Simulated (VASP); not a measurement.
# MgCd2SO2 (P-3m1) in VASP: a series of runs, part 2 of 2

VASP 6.6.1.

### Step 3. Single point, PBE

This run uses another cell than the first one, of 17.85 Å³/atom.

The input, INCAR:

```
SYSTEM = MgCd2SO2
PREC     = Accurate       ! precision mode
ENCUT    = 520            ! plane-wave cutoff, eV
EDIFF    = 1E-6           ! SCF threshold, eV
ISMEAR   = 0              ! smearing method
SIGMA    = 0.1            ! smearing width, eV
LREAL    = .False.        ! projectors in reciprocal space
LASPH    = .True.         ! aspherical terms in the spheres
NELM     = 80             ! most SCF steps
ALGO     = Normal         ! electronic algorithm
ISIF     = 2              ! what is computed and relaxed
LWAVE    = .False.        ! write WAVECAR
LCHARG   = .False.        ! write CHGCAR
GGA      = PE             ! functional
NBANDS   = 31             ! bands
```

The input, KPOINTS:

```
regular mesh
0
Gamma
  6 6 4
  0 0 0
```

The input, POSCAR:

```
MgCd2SO2
1.0
    3.5562874964      0.0000000000      0.0000000000
   -1.7781437482      3.0798353150      0.0000000000
    0.0000000000      0.0000000000      9.7804764713
Mg Cd S O
1 2 1 2
Direct
    0.0000000000      0.0000000000      0.0000000000
    0.3333333333      0.6666666667      0.6897903039
    0.6666666667      0.3333333333      0.3102096961
    0.0000000000      0.0000000000      0.5000000000
    0.0000000000      0.0000000000      0.8105901254
    0.0000000000      0.0000000000      0.1894098746
```

Potentials or basis: VASP PAW PBE potentials, release 64 (Mg, Cd, S, O).

Run with:

```
> cat potpaw_PBE.64/Mg/POTCAR potpaw_PBE.64/Cd/POTCAR potpaw_PBE.64/S/POTCAR potpaw_PBE.64/O/POTCAR > POTCAR
> mpirun -np 1 vasp_std > vasp.out
```

OUTCAR:

```text
SYSTEM = MgCd2SO2
   PREC = Accurate
   ENCUT = 520
   EDIFF = 1E-6
   ISMEAR = 0
   LREAL = .False.
   LASPH = .True.
   NELM = 80
   ISIF = 2
   GGA = PE

 ion  position               nearest neighbor table
   1  0.000  0.000  0.000-   5 1.85   6 1.85   2 3.66   3 3.66   2 3.66   3 3.66   3 3.66   2 3.66

   2  0.333  0.667  0.690-   5 2.37   5 2.37   5 2.37   4 2.77   4 2.77   4 2.77   1 3.66   1 3.66
                             1 3.66
   3  0.667  0.333  0.310-   6 2.37   6 2.37   6 2.37   4 2.77   4 2.77   4 2.77   1 3.66   1 3.66
                             1 3.66
   4  0.000  0.000  0.500-   2 2.77   3 2.77   2 2.77   3 2.77   3 2.77   2 2.77
   5  0.000  0.000  0.811-   1 1.85   2 2.37   2 2.37   2 2.37
   6  0.000  0.000  0.189-   1 1.85   3 2.37   3 2.37   3 2.37

  LATTYP: Found a hexagonal cell.
 ALAT       =     3.5562874964
 C/A-ratio  =     2.7501928574

  Lattice vectors:

 A1 = (   3.5562874964,   0.0000000000,   0.0000000000)
 A2 = (  -1.7781437482,   3.0798353150,   0.0000000000)
 A3 = (   0.0000000000,   0.0000000000,   9.7804764713)

Analysis of symmetry for initial positions (statically):
=====================================================================
 Subroutine PRICEL returns:
 Original cell was already a primitive cell.

 Routine SETGRP: Setting up the symmetry group for a
 hexagonal supercell.

 Subroutine GETGRP returns: Found 12 space group operations
 (whereof 12 operations were pure point group operations)
 out of a pool of 24 trial point group operations.

The static configuration has the point symmetry D_3d.

Analysis of symmetry for dynamics (positions and initial velocities):
=====================================================================
 Subroutine PRICEL returns:
 Original cell was already a primitive cell.

 Routine SETGRP: Setting up the symmetry group for a
 hexagonal supercell.

 Subroutine GETGRP returns: Found 12 space group operations
 (whereof 12 operations were pure point group operations)
 out of a pool of 24 trial point group operations.

The dynamic configuration has the point symmetry D_3d.

 Subroutine INISYM returns: Found 12 space group operations
 (whereof 12 operations are pure point group operations),
 and found     1 'primitive' translations

----------------------------------------------------------------------------------------

                                     Primitive cell

  volume of cell :     107.1234

  direct lattice vectors                    reciprocal lattice vectors
     3.556287496  0.000000000  0.000000000     0.281192114  0.162346343  0.000000000
    -1.778143748  3.079835315  0.000000000     0.000000000  0.324692686  0.000000000
     0.000000000  0.000000000  9.780476471     0.000000000  0.000000000  0.102244508

  length of vectors
     3.556287496  3.556287496  9.780476471     0.324692686  0.324692686  0.102244508

  position of ions in fractional coordinates (direct lattice)
     0.000000000  0.000000000  0.000000000
     0.333333333  0.666666667  0.689790304
     0.666666667  0.333333333  0.310209696
     0.000000000  0.000000000  0.500000000
     0.000000000  0.000000000  0.810590125
     0.000000000  0.000000000  0.189409875

[... 36 lines left out ...]
            Coordinates               Weight
  0.000000  0.000000  0.000000      1.000000
  0.166667 -0.000000  0.000000      6.000000
  0.333333 -0.000000  0.000000      6.000000
  0.500000 -0.000000  0.000000      3.000000
  0.166667  0.166667  0.000000      6.000000
  0.333333  0.166667  0.000000     12.000000
[... 16 lines left out ...]
  0.333333  0.166667  0.500000     12.000000
  0.333333  0.333333  0.500000      2.000000
   k-points           NKPTS =     24   k-points in BZ     NKDIM =     24   number of bands    NBANDS=     31
   number of dos      NEDOS =    301   number of ions     NIONS =      6
   total plane-waves  NPLWV =  62720
   dimension x,y,z NGX =    28 NGY =   28 NGZ =   80
   dimension x,y,z NGXF=    56 NGYF=   56 NGZF=  160
   ions per type =               1   2   1   2
   NGX,Y,Z   is equivalent  to a cutoff of  13.09, 13.09, 13.60 a.u.
   NGXF,Y,Z  is equivalent  to a cutoff of  26.18, 26.18, 27.20 a.u.
 SYSTEM =  MgCd2SO2
   PREC   = accura    normal or accurate (medium, high low for compatibility)
   ISTART =      0    job   : 0-new  1-cont  2-samecut
   ICHARG =      2    charge: 1-file 2-atom 10-const
   ISPIN  =      1    spin polarized calculation?
   LNONCOLLINEAR =      F non collinear calculations
   LSORBIT =      F    spin-orbit coupling
   LASPH  =      T    aspherical Exc in radial PAW
   ENCUT  =  520.0 eV  38.22 Ry    6.18 a.u.   6.61  6.61 18.19*2*pi/ulx,y,z
   NELM   =     80;   NELMIN=  2; NELMDL= -5     # of ELM steps
   EDIFF  = 0.1E-05   stopping-criterion for ELM
   LREAL  =      F    real-space projection
   EDIFFG = 0.1E-04   stopping-criterion for IOM
   NSW    =      0    number of steps for IOM
   IBRION =     -1    ionic relax: 0-MD 1-quasi-New 2-CG
   NFREE  =      0    steps in history (QN), initial steepest desc. (CG)
   ISIF   =      2    stress and relaxation
   ISYM   =      2    0-nonsym 1-usesym 2-fastsym
   POTIM  = 0.5000    time-step for ionic-motion
   TEBEG  =    0.0;   TEEND  =   0.0 temperature during run
   PSTRESS=    0.0 pullay stress
   NELECT =      44.0000    total number of electrons
   NUPDOWN=      -1.0000    fix difference up-down
   EMIN   =  10.00;   EMAX   =-10.00  energy-range for DOS
   EFERMI =   0.00;   METHOD = LEGACY
   ISMEAR =     0;   SIGMA  =   0.10  broadening in eV -4-tet -1-fermi 0-gaus
   EFERMI_NEDOS =   21; number of points for ismear=-14 and -15
   IALGO  =     38    algorithm
   IMIX   =      4    mixing-type and parameters
     AMIX     =   0.40;   BMIX     =  1.00
     AMIX_MAG =   1.60;   BMIX_MAG =  1.00
  volume/ion in A,a.u.               =      17.85       120.48
  Fermi-wavevector in a.u.,A,eV,Ry     =   1.216926  2.299657 20.148998  1.480910
  Thomas-Fermi vector in A             =   2.352264
   LORBIT       =      0    0 simple, 1 ext, 2 COOP (PROOUT), +10 PAW based schemes
   GGA     = PE    functional components
   LHFCALC =     F    Hartree Fock is set to
   AEXX    =    0.0000 exact exchange contribution
   IVDW    =     0    specifies the selected vdW correction
   LEPSILON=     F    determine dielectric tensor
   LRPA    =     F    only Hartree local field effects (RPA)
 non-spin polarized calculation
 Gauss-broadening in eV      SIGMA  =   0.10
  energy-cutoff  :      520.00
  volume of cell :      107.12
 maximum number of plane-waves:      2928
 NGX is ok and might be reduce to    28

 number of electron      44.0000010 magnetization

 Free energy of the ion-electron system (eV)
  ---------------------------------------------------
  ext. energy  EPLUGINS =         0.00000000
  ---------------------------------------------------
  free energy    TOTEN  =       -22.24063732 eV

  energy without entropy =      -22.22705642  energy(sigma->0) =      -22.23384687

 E-fermi :   2.2160     XC(G=0):  -9.7483

 val. band max:        2.2002504104   @ k =   0.1667  -0.0000   0.5000
 cond. band min:       2.4125514917   @ k =   0.0000   0.0000   0.0000
 fundamental gap:      0.2123010812
 Fermi energy:         2.2159712060

 k-point     1 :       0.0000    0.0000    0.0000
  band No.  band energies     occupation
      1     -15.2841      2.00000
      2     -15.1580      2.00000
      3     -10.3898      2.00000
      4      -5.6553      2.00000
      5      -5.6493      2.00000
      6      -5.5962      2.00000
[... 805 lines left out ...]
     30      10.1066      0.00000
     31      10.8310      0.00000

------------------------ aborting loop because EDIFF is reached ----------------------------------------

  FORCE on cell =-STRESS in cart. coord.  units (eV):
  Direction    XX          YY          ZZ          XY          YZ          ZX
  --------------------------------------------------------------------------------------
  -------------------------------------------------------------------------------------
  Total        0.1865654      0.1865654      0.1913333     -0.0000000      0.0000000      0.0000000
  in kB        2.7903411      2.7903411      2.8616516     -0.0000000      0.0000000      0.0000000
  external PRESSURE =       2.8141113 kB  Pullay stress =       0.0000000 kB

 VOLUME and BASIS-vectors are now :
 -----------------------------------------------------------------------------
  energy-cutoff  :      520.00
  volume of cell :      107.12
      direct lattice vectors                 reciprocal lattice vectors
     3.556287496  0.000000000  0.000000000     0.281192114  0.162346343  0.000000000
    -1.778143748  3.079835315  0.000000000     0.000000000  0.324692686  0.000000000
     0.000000000  0.000000000  9.780476471     0.000000000  0.000000000  0.102244508

 POSITION                                       TOTAL-FORCE (eV/Angst)
 -----------------------------------------------------------------------------------
      0.00000      0.00000      0.00000        -0.000000      0.000000      0.000000
     -0.00000      2.05322      6.74648         0.000000     -0.000000     -0.022626
      1.77814      1.02661      3.03400        -0.000000      0.000000      0.022626
      0.00000      0.00000      4.89024        -0.000000      0.000000      0.000000
      0.00000      0.00000      7.92796        -0.000000      0.000000      0.043564
      0.00000      0.00000      1.85252         0.000000     -0.000000     -0.043564
 -----------------------------------------------------------------------------------
    total drift:                                0.000000      0.000000     -0.000000

  FREE ENERGIE OF THE ION-ELECTRON SYSTEM (eV)
  ---------------------------------------------------
  free  energy   TOTEN  =       -22.2406373178 eV

  energy  without entropy=      -22.2270564233  energy(sigma->0) =      -22.23384687
```

Wall time 3.9 min (1 thread of Intel Xeon 8259CL, shared host); peak memory 0.28 GiB.

What came out:

| Property | Result |
| --- | --- |
| Free energy | -22.2406 eV |
| Pressure | 0.3 GPa |
| Largest force | 0.044 eV/Å |
| Band gap on the k mesh | zero (bands 22 and 23 overlap by 0.21 eV) |

Forces on the atoms (eV/Å):
```
Mg   0.000  0.000  0.000
Cd   0.000  0.000 -0.023
Cd   0.000  0.000  0.023
S    0.000  0.000  0.000
O    0.000  0.000  0.044
O    0.000  0.000 -0.044
```

Caveat: semilocal functionals underestimate gaps, and a narrow one can read as zero.

### Step 4. Single point, PBE

This run uses another cell than the first one, of 17.85 Å³/atom.

The input, INCAR:

```
ALGO = Normal ; EDIFF = 1E-7
ENCUT = 520 ; GGA = PE
ISIF = 2 ; ISMEAR = 0
LASPH = T ; LCHARG = F
LREAL = F ; LWAVE = F
NBANDS = 31 ; NELM = 100
PREC = Accurate ; SIGMA = 0.1
```

The input, KPOINTS:

```
k-points
0
Gamma
  12 12 4
```

The input, POSCAR:

```
MgCd2SO2
1.0
    3.5599006996      0.0000000000      0.0000000000
   -1.7799503498      3.0829644408      0.0000000000
    0.0000000000      0.0000000000      9.7610070039
Mg Cd S O
1 2 1 2
Direct
    0.0000000000      0.0000000000      0.0000000000
    0.3333333333      0.6666666667      0.6883623487
    0.6666666667      0.3333333333      0.3116376513
    0.0000000000      0.0000000000      0.5000000000
    0.0000000000      0.0000000000      0.8106310706
    0.0000000000      0.0000000000      0.1893689294
```

Run with:

```
> cat potpaw_PBE.64/Mg/POTCAR potpaw_PBE.64/Cd/POTCAR potpaw_PBE.64/S/POTCAR potpaw_PBE.64/O/POTCAR > POTCAR
> mpirun -np 1 vasp_std > vasp.out
```

Run time: 10 min. Hardware: 1 thread of Intel Xeon 8259CL, shared host; peak memory 0.4 GiB.

Results (log left out):

```yaml
Free_energy: -22.2443 eV
Pressure: 0.4 GPa
Largest_force: 0.037 eV/Å
Band_gap_on_the_k_mesh: zero (bands 22 and 23 overlap by 0.21 eV)
```

Forces in eV/Å, atoms in the order of the input:
```
Mg   0.000  0.000  0.000
Cd   0.000  0.000 -0.017
Cd   0.000  0.000  0.017
S    0.000  0.000  0.000
O    0.000  0.000  0.037
O    0.000  0.000 -0.037
```

Stress tensor (GPa, compression positive):
```
0.38 0.00 0.00
0.00 0.38 0.00
0.00 0.00 0.49
```

Levels at points of the mesh, in eV from the Fermi level:
```csv
k point,band 19,band 20,band 21,band 22,band 23,band 24,band 25,band 26
"(0.00, 0.00, 0.00)",-1.71,-1.71,-1.53,0.22,0.22,2.08,2.13,6.26
"(0.50, 0.00, 0.00)",-2.37,-2.14,-0.87,-0.42,1.87,1.98,2.56,4.79
"(0.00, 0.00, 0.50)",-1.71,-1.71,-0.38,0.22,0.22,0.62,3.68,4.90
"(0.50, 0.00, 0.50)",-2.33,-2.19,-1.18,-0.42,1.27,2.64,2.84,4.20
```

Caveat: semilocal functionals underestimate gaps, and a narrow one can read as zero.

### Step 5. The runs side by side

```csv
cell,k mesh,gap on the mesh (eV),pressure (GPa),largest force (eV/Å)
"a = 4.238, b = 4.238, c = 6.704 Å, angles 90.0, 90.0, 120.0°, 6 atoms, atomic positions A",6 × 6 × 4,none,25.9,10.59
"a = 3.556, b = 3.556, c = 9.780 Å, angles 90.0, 90.0, 120.0°, 6 atoms, atomic positions B",6 × 6 × 4,none,0.3,0.04
"a = 3.560, b = 3.560, c = 9.761 Å, angles 90.0, 90.0, 120.0°, 6 atoms, atomic positions C",12 × 12 × 4,none,0.4,0.04
```

Alike in all rows: task single point; level PBE; potentials or basis VASP PAW PBE potentials, release 64 (Mg, Cd, S, O); no spin polarisation; cutoff (eV) 520; smearing gaussian 0.1 eV.

Caveats: semilocal functionals underestimate gaps, and a narrow one can read as zero (at least some runs); the stress differs along the axes, from 11 to 56 GPa (at least some runs); forces of over 1 eV/Å act on the atoms, so gaps and moduli don't describe the material at rest (at least some runs).

Total energies depend on the potentials used, so only differences within one code and one set of settings carry meaning.

The gap in the log of VASP goes by the Fermi energy; the results here count the filled bands.